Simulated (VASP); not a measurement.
A run of VASP 6.6.1:

File INCAR:

```
SYSTEM = TiGe
PREC = Accurate
ENCUT = 500
EDIFF = 1E-6
ISMEAR = 0
SIGMA = 0.1
LREAL = .False.
LASPH = .True.
NELM = 200
ALGO = Normal
ISIF = 2
LWAVE = .False.
LCHARG = .False.
ISPIN = 2
MAGMOM = 1 0
LORBIT = 11
LMAXMIX = 4
GGA = PE
NBANDS = 24
GGA_COMPAT = .False.
```

The input KPOINTS:

```
regular mesh
0
Gamma
  6 6 4
  0 0 0
```

POSCAR

```
TiGe
1.0
    2.3055614838     -1.8637035525      0.0000000000
    2.3055614838      1.8637035525      0.0000000000
   -0.3742807600      0.0000000000      3.7610618357
Ti Ge
1 1
Direct
    0.5000000000      0.5000000000      0.0000000000
    0.0000000000      0.0000000000      0.5000000000
```

Potentials or basis: VASP PAW PBE potentials, release 64 (Ti_sv, Ge_d).

The run is started by

```sh
$ cat potpaw_PBE.64/Ti_sv/POTCAR potpaw_PBE.64/Ge_d/POTCAR > POTCAR
$ mpirun -np 1 vasp_std > vasp.out
```

Hardware: 1 thread of Intel Xeon 8481C, with other jobs on the host.

How long does it take, and how much memory?

It took 26 s on 1 thread of Intel Xeon 8481C (shared host), peak memory 0.19 GiB. Counts: scf iterations 13, k points 47.
